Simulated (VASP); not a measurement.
Input of a VASP 6.6.1 run:

The input INCAR:

```
SYSTEM = RbSr3
PREC = Accurate
ENCUT = 500
EDIFF = 1E-7
ISMEAR = 0
SIGMA = 0.05
LREAL = .False.
LASPH = .True.
NELM = 120
ALGO = Normal
ISIF = 3
LWAVE = .False.
LCHARG = .False.
GGA = CA
IBRION = 2
NSW = 80
EDIFFG = -0.02
GGA_COMPAT = .False.
NELMIN = 4
```

File KPOINTS:

```
regular mesh
0
Gamma
  3 3 3
  0 0 0
```

The input POSCAR:

```
RbSr3
1.0
    0.0000000000      4.9600000000      4.9600000000
    4.9600000000      0.0000000000      4.9600000000
    4.9600000000      4.9600000000      0.0000000000
Rb Sr
1 3
Direct
    0.0000000000      0.0000000000      0.0000000000
    0.5000000000      0.5000000000      0.5000000000
    0.2500000000      0.2500000000      0.2500000000
    0.7500000000      0.7500000000      0.7500000000
```

Potentials or basis: VASP PAW LDA potentials, release 64 (Rb_sv, Sr_sv).

Command:

```bash
$ cat potpaw_LDA.64/Rb_sv/POTCAR potpaw_LDA.64/Sr_sv/POTCAR > POTCAR
$ mpirun -np 1 vasp_std > vasp.out
```

Problem. Predict the relaxed volume.

Solution. 51.77 Å³/atom.

Problem. Predict the band gap on the k mesh.

Solution. Zero (an odd number of electrons rules out a gap without spin polarisation).

Problem. Estimate the space group after relaxing (to 0.1 Å).

Solution. Fm-3m (No. 225).

Final structure:
```
Rb Sr
1.0
     0.00000    4.69561    4.69561
     4.69561    0.00000    4.69561
     4.69561    4.69561    0.00000
Rb Sr
1 3
Cartesian
  4.6956 4.6956 0.0000
  4.6956 4.6956 4.6956
  2.3478 2.3478 2.3478
  7.0434 7.0434 7.0434
```

Caveat: the k points lie up to 0.39 Å⁻¹ apart in the final cell, too coarse for converged energies and pressures of a metal; the volume moved by over 15 % at a fixed basis, so the end points are rough.

Cost: the LDA cell relaxation behind this (4 atoms in its input) took 2 min of wall time on one MPI rank of Intel Xeon Platinum 8259CL (Skylake/Cascade Lake). The host was shared with other jobs.
